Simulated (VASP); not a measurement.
# VN2 (I4/mcm) in VASP: a series of runs

The runs below take VN2 through single point, with PBEsol.

Program: VASP 6.6.1. These are calculated values, not measurements. Logs are shortened: lines on timing, memory, paths and dates and some standing lists are left out, and cuts for length are marked.

## (1) The cell of the first run

The structure is tetragonal, space group I4/mcm (No. 140). Conventional cell: a = 4.301 Å, b = 4.301 Å, c = 4.983 Å, α = 90.00°, β = 90.00°, γ = 90.00°. V (site symmetry 422) has 8 N at 2.13 Å and 2 V at 2.49 Å within 2.8 Å. Within 1.9 Å of N (site symmetry m2m) lie 1 N at 1.40 Å.

## (2) Single point, PBEsol

Input file INCAR:

```
SYSTEM = VN2
ALGO     = Normal         ! electronic algorithm
EDIFF    = 1E-6           ! SCF threshold, eV
ENCUT    = 520            ! plane-wave cutoff, eV
GGA      = PS             ! functional
ISIF     = 2              ! what is computed and relaxed
ISMEAR   = 1              ! smearing method
LASPH    = .True.         ! aspherical terms in the spheres
LCHARG   = .True.         ! write CHGCAR
LELF     = .True.         ! ELF
LREAL    = .False.        ! projectors in reciprocal space
LVHAR    = .True.       
LWAVE    = .False.        ! write WAVECAR
NBANDS   = 32             ! bands
NELM     = 80             ! most SCF steps
PREC     = Accurate       ! precision mode
SIGMA    = 0.05           ! smearing width, eV
```

Input file KPOINTS:

```
k-points
0
Gamma
  12 12 12
  0 0 0
```

Input file POSCAR:

```
VN2
1.0
   -2.1507500000      2.1507500000      2.4913500000
    2.1507500000     -2.1507500000      2.4913500000
    2.1507500000      2.1507500000     -2.4913500000
V N
2 4
Direct
    0.2500000000      0.2500000000      0.0000000000
    0.7500000000      0.7500000000      0.0000000000
    0.1151000000      0.6151000000      0.7302000000
    0.6151000000      0.8849000000      0.5000000000
    0.8849000000      0.3849000000      0.2698000000
    0.3849000000      0.1151000000      0.5000000000
```

Potentials or basis: VASP PAW PBE potentials, release 64 (V_sv, N).

Started as:

```console
$ cat potpaw_PBE.64/V_sv/POTCAR potpaw_PBE.64/N/POTCAR > POTCAR
$ mpirun -np 1 vasp_std > vasp.out
```

OUTCAR:

```text
SYSTEM = VN2
   EDIFF = 1E-6
   ENCUT = 520
   GGA = PS
   ISIF = 2
   ISMEAR = 1
   LASPH = .True.
   LREAL = .False.
   NELM = 80
   PREC = Accurate

 ion  position               nearest neighbor table
   1  0.250  0.250  0.000-   5 2.13   3 2.13   4 2.13   6 2.13   6 2.13   3 2.13   4 2.13   5 2.13
                             2 2.49   2 2.49
   2  0.750  0.750  0.000-   5 2.13   3 2.13   4 2.13   6 2.13   4 2.13   6 2.13   3 2.13   5 2.13
                             1 2.49   1 2.49
   3  0.115  0.615  0.730-   5 1.40   1 2.13   1 2.13   2 2.13   2 2.13
   4  0.615  0.885  0.500-   6 1.40   2 2.13   1 2.13   2 2.13   1 2.13
   5  0.885  0.385  0.270-   3 1.40   2 2.13   1 2.13   2 2.13   1 2.13
   6  0.385  0.115  0.500-   4 1.40   1 2.13   2 2.13   1 2.13   2 2.13

  LATTYP: Found a body centered tetragonal cell.
 ALAT       =     4.3015000000
 C/A-ratio  =     1.1583633616

  Lattice vectors:

 A1 = (  -2.1507500000,   2.1507500000,   2.4913500000)
 A2 = (   2.1507500000,  -2.1507500000,   2.4913500000)
 A3 = (   2.1507500000,   2.1507500000,  -2.4913500000)

Analysis of symmetry for initial positions (statically):
=====================================================================
 Subroutine PRICEL returns:
 Original cell was already a primitive cell.

 Routine SETGRP: Setting up the symmetry group for a
 body centered tetragonal supercell.

 Subroutine GETGRP returns: Found 16 space group operations
 (whereof  8 operations were pure point group operations)
 out of a pool of 16 trial point group operations.

The static configuration has the point symmetry C_4h.
 The point group associated with its full space group is D_4h.

Analysis of symmetry for dynamics (positions and initial velocities):
=====================================================================
 Subroutine PRICEL returns:
 Original cell was already a primitive cell.

 Routine SETGRP: Setting up the symmetry group for a
 body centered tetragonal supercell.

 Subroutine GETGRP returns: Found 16 space group operations
 (whereof  8 operations were pure point group operations)
 out of a pool of 16 trial point group operations.

The dynamic configuration has the point symmetry C_4h.
 The point group associated with its full space group is D_4h.

 Subroutine INISYM returns: Found 16 space group operations
 (whereof  8 operations are pure point group operations),
 and found     1 'primitive' translations

----------------------------------------------------------------------------------------

                                     Primitive cell

  volume of cell :      46.0972

  direct lattice vectors                    reciprocal lattice vectors
    -2.150750000  2.150750000  2.491350000     0.000000000  0.232477043  0.200694403
     2.150750000 -2.150750000  2.491350000     0.232477043  0.000000000  0.200694403
     2.150750000  2.150750000 -2.491350000     0.232477043  0.232477043  0.000000000

  length of vectors
     3.931701406  3.931701406  3.931701406     0.307121830  0.307121830  0.328772187

  position of ions in fractional coordinates (direct lattice)
     0.250000000  0.250000000  0.000000000
     0.750000000  0.750000000  0.000000000
     0.115100000  0.615100000  0.730200000
     0.615100000  0.884900000  0.500000000
     0.884900000  0.384900000  0.269800000
     0.384900000  0.115100000  0.500000000

  ion indices of the primitive-cell ions
   primitive index   ion index
                 1           1
                 2           2
                 3           3
                 4           4
                 5           5
                 6           6

----------------------------------------------------------------------------------------

 KPOINTS: k-points

Automatic generation of k-mesh.
 Grid dimensions read from file:
 generate k-points for:   12   12   12

 Generating k-lattice:

  Cartesian coordinates                     Fractional coordinates (reciprocal lattice)
     0.000000000  0.019373087  0.016724534     0.083333333  0.000000000  0.000000000
     0.019373087  0.000000000  0.016724534     0.000000000  0.083333333  0.000000000
     0.019373087  0.019373087  0.000000000     0.000000000  0.000000000  0.083333333

  Length of vectors
     0.025593486  0.025593486  0.027397682

  Shift w.r.t. Gamma in fractional coordinates (k-lattice)
     0.000000000  0.000000000  0.000000000

 Subroutine IBZKPT returns following result:
 ===========================================

 Found    163 irreducible k-points:

 Following reciprocal coordinates:
            Coordinates               Weight
  0.000000  0.000000  0.000000      1.000000
  0.083333 -0.000000  0.000000      8.000000
  0.166667 -0.000000  0.000000      8.000000
  0.250000  0.000000  0.000000      8.000000
  0.333333 -0.000000  0.000000      8.000000
  0.416667  0.000000 -0.000000      8.000000
[... 16 lines left out ...]
  0.500000  0.166667  0.000000     16.000000
 -0.416667  0.166667  0.000000     16.000000
 [... further k-points ...]
   k-points           NKPTS =    163   k-points in BZ     NKDIM =    163   number of bands    NBANDS=     32
   number of dos      NEDOS =    301   number of ions     NIONS =      6
   total plane-waves  NPLWV =  27000
   dimension x,y,z NGX =    30 NGY =   30 NGZ =   30
   dimension x,y,z NGXF=    60 NGYF=   60 NGZF=   60
   ions per type =               2   4
   NGX,Y,Z   is equivalent  to a cutoff of  12.69, 12.69, 12.69 a.u.
   NGXF,Y,Z  is equivalent  to a cutoff of  25.37, 25.37, 25.37 a.u.
 SYSTEM =  VN2
   PREC   = accura    normal or accurate (medium, high low for compatibility)
   ISTART =      0    job   : 0-new  1-cont  2-samecut
   ICHARG =      2    charge: 1-file 2-atom 10-const
   ISPIN  =      1    spin polarized calculation?
   LNONCOLLINEAR =      F non collinear calculations
   LSORBIT =      F    spin-orbit coupling
   LASPH  =      T    aspherical Exc in radial PAW
   ENCUT  =  520.0 eV  38.22 Ry    6.18 a.u.   7.31  7.31  7.31*2*pi/ulx,y,z
   NELM   =     80;   NELMIN=  2; NELMDL= -5     # of ELM steps
   EDIFF  = 0.1E-05   stopping-criterion for ELM
   LREAL  =      F    real-space projection
[... 7 lines left out ...]
   TEBEG  =    0.0;   TEEND  =   0.0 temperature during run
   PSTRESS=    0.0 pullay stress
   NELECT =      46.0000    total number of electrons
   NUPDOWN=      -1.0000    fix difference up-down
   EMIN   =  10.00;   EMAX   =-10.00  energy-range for DOS
   EFERMI =   0.00;   METHOD = LEGACY
   ISMEAR =     1;   SIGMA  =   0.05  broadening in eV -4-tet -1-fermi 0-gaus
   EFERMI_NEDOS =   21; number of points for ismear=-14 and -15
   IALGO  =     38    algorithm
   IMIX   =      4    mixing-type and parameters
     AMIX     =   0.40;   BMIX     =  1.00
     AMIX_MAG =   1.60;   BMIX_MAG =  1.00
  volume/ion in A,a.u.               =       7.68        51.85
  Fermi-wavevector in a.u.,A,eV,Ry     =   1.635947  3.091492 36.413581  2.676323
  Thomas-Fermi vector in A             =   2.727335
   LORBIT       =      0    0 simple, 1 ext, 2 COOP (PROOUT), +10 PAW based schemes
   GGA     = PS    functional components
   LHFCALC =     F    Hartree Fock is set to
   AEXX    =    0.0000 exact exchange contribution
   IVDW    =     0    specifies the selected vdW correction
   LEPSILON=     F    determine dielectric tensor
   LRPA    =     F    only Hartree local field effects (RPA)
 non-spin polarized calculation
 Methfessel and Paxton  Order N= 1 SIGMA  =   0.05
  energy-cutoff  :      520.00
  volume of cell :       46.10
 maximum number of plane-waves:      1268
 NGX is ok and might be reduce to    30
   NGX = 15   NGY = 15   NGZ = 15

 number of electron      46.0000009 magnetization

 Free energy of the ion-electron system (eV)
  ---------------------------------------------------
  ext. energy  EPLUGINS =         0.00000000
  ---------------------------------------------------
  free energy    TOTEN  =       -56.93053273 eV

  energy without entropy =      -56.93035592  energy(sigma->0) =      -56.93047379

 E-fermi :  11.3670     XC(G=0): -13.8845

 val. band max:       11.3648651340   @ k =   0.5000   0.4167  -0.0000
 cond. band min:      11.3680224297   @ k =  -0.3333   0.3333   0.0833
 fundamental gap:      0.0031572957
 Fermi energy:        11.3670172430

 k-point     1 :       0.0000    0.0000    0.0000
  band No.  band energies     occupation
      1     -54.0088      2.00000
      2     -53.8437      2.00000
      3     -28.2162      2.00000
      4     -27.9730      2.00000
      5     -27.9730      2.00000
      6     -27.9623      2.00000
[... 24 lines left out ...]
     31      13.6206      0.00000
     32      15.8295      0.00000

 k-point     2 :       0.0833   -0.0000    0.0000
  band No.  band energies     occupation
      1     -54.0060      2.00000
      2     -53.8464      2.00000
      3     -28.2027      2.00000
      4     -27.9737      2.00000
      5     -27.9734      2.00000
      6     -27.9637      2.00000
[... 24 lines left out ...]
     31      13.7321      0.00000
     32      15.7208      0.00000

 k-point     3 :       0.1667   -0.0000    0.0000
  band No.  band energies     occupation
      1     -53.9976      2.00000
      2     -53.8546      2.00000
      3     -28.1630      2.00000
      4     -27.9755      2.00000
      5     -27.9744      2.00000
      6     -27.9674      2.00000
[... 24 lines left out ...]
     31      14.0004      0.00000
     32      15.4100      0.00000

 k-point     4 :       0.2500    0.0000    0.0000
  band No.  band energies     occupation
      1     -53.9843      2.00000
      2     -53.8676      2.00000
      3     -28.0992      2.00000
      4     -27.9778      2.00000
      5     -27.9757      2.00000
      6     -27.9725      2.00000
[... 24 lines left out ...]
     31      14.1678      0.00000
     32      14.9606      0.00000

 k-point     5 :       0.3333   -0.0000    0.0000
  band No.  band energies     occupation
      1     -53.9671      2.00000
      2     -53.8845      2.00000
      3     -28.0165      2.00000
      4     -27.9784      2.00000
      5     -27.9778      2.00000
      6     -27.9766      2.00000
[... 584 lines left out ...]
     31      14.1889      0.00000
     32      14.8537      0.00000

 k-point    22 :       0.4167    0.1667    0.0000
  band No.  band energies     occupation
      1     -53.9400      2.00000
      2     -53.9111      2.00000
      3     -28.0620      2.00000
      4     -27.9921      2.00000
      5     -27.9672      2.00000
      6     -27.9275      2.00000
[... 24 lines left out ...]
     31      14.1301      0.00000
     32      14.9886      0.00000

 k-point    23 :       0.5000    0.1667    0.0000
  band No.  band energies     occupation
      1     -53.9596      2.00000
      2     -53.8914      2.00000
      3     -28.0653      2.00000
      4     -28.0317      2.00000
      5     -27.9887      2.00000
      6     -27.9638      2.00000
[... 24 lines left out ...]
     31      14.2082      0.00000
     32      15.0596      0.00000

 k-point    24 :      -0.4167    0.1667    0.0000
  band No.  band energies     occupation
      1     -53.9770      2.00000
      2     -53.8741      2.00000
      3     -28.1156      2.00000
      4     -28.0611      2.00000
      5     -27.9876      2.00000
      6     -27.9605      2.00000
[... 24 lines left out ...]
     31      14.3557      0.00000
     32      15.0398      0.00000

 [... further k-points ...]
[... 5 lines left out ...]
  --------------------------------------------------------------------------------------
  -------------------------------------------------------------------------------------
  Total       -3.0646928     -3.0646928     -3.2938771      0.0000000      0.0000000      0.0000000
  in kB     -106.5179839   -106.5179839   -114.4836264      0.0000000      0.0000000      0.0000000
  external PRESSURE =    -109.1731981 kB  Pullay stress =       0.0000000 kB

 VOLUME and BASIS-vectors are now :
 -----------------------------------------------------------------------------
  energy-cutoff  :      520.00
  volume of cell :       46.10
      direct lattice vectors                 reciprocal lattice vectors
    -2.150750000  2.150750000  2.491350000     0.000000000  0.232477043  0.200694403
     2.150750000 -2.150750000  2.491350000     0.232477043  0.000000000  0.200694403
     2.150750000  2.150750000 -2.491350000     0.232477043  0.232477043  0.000000000

 POSITION                                       TOTAL-FORCE (eV/Angst)
 -----------------------------------------------------------------------------------
      0.00000      0.00000      1.24568         0.000000      0.000000      0.000000
      0.00000      0.00000      3.73703         0.000000     -0.000000      0.000000
      2.64585      0.49510      0.00000        -0.270618     -0.270618     -0.000000
      1.65565      0.49510      2.49135         0.270618     -0.270618     -0.000000
     -0.49510      1.65565      2.49135         0.270618      0.270618      0.000000
      0.49510      1.65565      0.00000        -0.270618      0.270618      0.000000
 -----------------------------------------------------------------------------------
    total drift:                                0.000000      0.000000     -0.000000

  FREE ENERGIE OF THE ION-ELECTRON SYSTEM (eV)
  ---------------------------------------------------
  free  energy   TOTEN  =       -56.9305327276 eV

  energy  without entropy=      -56.9303559247  energy(sigma->0) =      -56.93047379
```

Wall time 2 min (1 thread of Intel Xeon 6975P-C (Granite Rapids), shared host); peak memory 0.31 GiB.

Results:

```
Free energy            : -56.9305 eV
Pressure               : -10.9 GPa
Largest force          : 0.383 eV/Å
Band gap on the k mesh : zero (band 23 reaches 11.56 eV, above the bottom of band 24 at 11.20 eV)
```

Forces on the atoms (eV/Å):
```
V    0.000  0.000  0.000
V    0.000  0.000  0.000
N   -0.271 -0.271  0.000
N    0.271 -0.271  0.000
N    0.271  0.271  0.000
N   -0.271  0.271  0.000
```

Stress tensor (GPa, compression positive):
```
-10.65   0.00   0.00
  0.00 -10.65   0.00
  0.00   0.00 -11.45
```

Caveat: the PAW data sets were made with another functional, which shifts forces and pressure a little; the run has no spin polarisation. With open d or f shells a metallic result of PBEsol can be an artefact of self-interaction; +U or a hybrid may open a gap.

## (3) Single point, PBEsol

Input file INCAR:

```
SYSTEM = VN2
PREC     = Accurate       ! precision mode
ENCUT    = 520            ! plane-wave cutoff, eV
EDIFF    = 1E-6           ! SCF threshold, eV
ISMEAR   = 1              ! smearing method
SIGMA    = 0.1            ! smearing width, eV
LREAL    = .False.        ! projectors in reciprocal space
LASPH    = .True.         ! aspherical terms in the spheres
NELM     = 80             ! most SCF steps
ALGO     = Normal         ! electronic algorithm
ISIF     = 2              ! what is computed and relaxed
LWAVE    = .False.        ! write WAVECAR
LCHARG   = .False.        ! write CHGCAR
GGA      = PS             ! functional
NBANDS   = 32             ! bands
```

Input file KPOINTS:

```
Automatic mesh
0
Gamma
  12 12 12
  0 0 0
```

POSCAR is that of step 2.

Potentials or basis: VASP PAW PBE potentials, release 64 (V_sv, N).

Started as:

```console
$ cat potpaw_PBE.64/V_sv/POTCAR potpaw_PBE.64/N/POTCAR > POTCAR
$ mpirun -np 1 vasp_std > vasp.out
```

It took 1.8 min on 1 thread of Intel Xeon 6975P-C (Granite Rapids), shared host; peak memory 0.31 GiB.

It converged, with:

| Quantity | Value |
| --- | --- |
| Free energy | -56.9308 eV |
| Pressure | -10.9 GPa |
| Largest force | 0.380 eV/Å |
| Band gap on the k mesh | zero (band 23 reaches 11.56 eV, above the bottom of band 24 at 11.20 eV) |

Forces in eV/Å, atoms in the order of the input:
```
V    0.000  0.000  0.000
V    0.000  0.000  0.000
N   -0.269 -0.269  0.000
N    0.269 -0.269  0.000
N    0.269  0.269  0.000
N   -0.269  0.269  0.000
```

Stress tensor (GPa, compression positive):
```
-10.65   0.00   0.00
  0.00 -10.65   0.00
  0.00   0.00 -11.50
```

Levels at points of the mesh, in eV from the Fermi level:
| k point | band 19 | band 20 | band 21 | band 22 | band 23 | band 24 | band 25 | band 26 | band 27 | band 28 |
| --- | --- | --- | --- | --- | --- | --- | --- | --- | --- | --- |
| (0.00, 0.00, 0.00) | -3.37 | -2.94 | -2.66 | -2.66 | -2.66 | 0.75 | 0.89 | 0.89 | 1.33 | 1.95 |
| (0.50, 0.00, 0.00) | -3.42 | -3.42 | -3.21 | -3.21 | 0.16 | 0.16 | 0.72 | 0.72 | 1.04 | 1.04 |
| (0.50, 0.50, 0.00) | -4.95 | -4.63 | -2.80 | -2.60 | -1.40 | -0.01 | 0.77 | 1.10 | 1.85 | 2.18 |
| (0.50, 0.50, 0.50) | -4.71 | -2.17 | -2.17 | -0.28 | -0.16 | -0.12 | -0.10 | 0.02 | 1.93 | 1.93 |

Caveat: the PAW data sets were made with another functional, which shifts forces and pressure a little; the run has no spin polarisation. With open d or f shells a metallic result of PBEsol can be an artefact of self-interaction; +U or a hybrid may open a gap.

## (4) Single point, PBEsol

Input file INCAR:

```
  ALGO = Normal
  EDIFF = 1E-6
  ENCUT = 520
  GGA = PS
  ISIF = 2
  ISMEAR = 1
  LASPH = True
  LCHARG = False
  LREAL = False
  LWAVE = False
  NBANDS = 32
  NELM = 80
  PREC = Accurate
  SIGMA = 0.2
```

Input file KPOINTS:

```
k-points
0
Gamma
  12 12 12
```

POSCAR is that of step 3.

Started as:

```console
$ cat potpaw_PBE.64/V_sv/POTCAR potpaw_PBE.64/N/POTCAR > POTCAR
$ mpirun -np 1 vasp_std > vasp.out
```

It took 2 min on 1 thread of Intel Xeon 6975P-C (Granite Rapids), shared host; peak memory 0.3 GiB.

It converged, with:

```
Free energy            : -56.9310 eV
Pressure               : -10.9 GPa
Largest force          : 0.378 eV/Å
Band gap on the k mesh : zero (band 23 reaches 11.56 eV, above the bottom of band 24 at 11.20 eV)
```

Forces in eV/Å, atoms in the order of the input:
```
V    0.000  0.000  0.000
V    0.000  0.000  0.000
N   -0.267 -0.267  0.000
N    0.267 -0.267  0.000
N    0.267  0.267  0.000
N   -0.267  0.267  0.000
```

Stress tensor (GPa, compression positive):
```
-10.61   0.00   0.00
  0.00 -10.61   0.00
  0.00   0.00 -11.58
```

Levels at points of the mesh, in eV from the Fermi level:
```csv
k point,band 20,band 21,band 22,band 23,band 24,band 25,band 26,band 27
"(0.00, 0.00, 0.00)",-2.93,-2.66,-2.65,-2.65,0.75,0.89,0.89,1.34
"(0.50, 0.00, 0.00)",-3.41,-3.20,-3.20,0.17,0.17,0.73,0.73,1.05
"(0.50, 0.50, 0.00)",-4.63,-2.80,-2.59,-1.39,0.00,0.78,1.11,1.86
"(0.50, 0.50, 0.50)",-2.16,-2.16,-0.27,-0.15,-0.12,-0.09,0.03,1.93
```

Caveat: the PAW data sets were made with another functional, which shifts forces and pressure a little; the run has no spin polarisation.

[end of part 1 of 2]
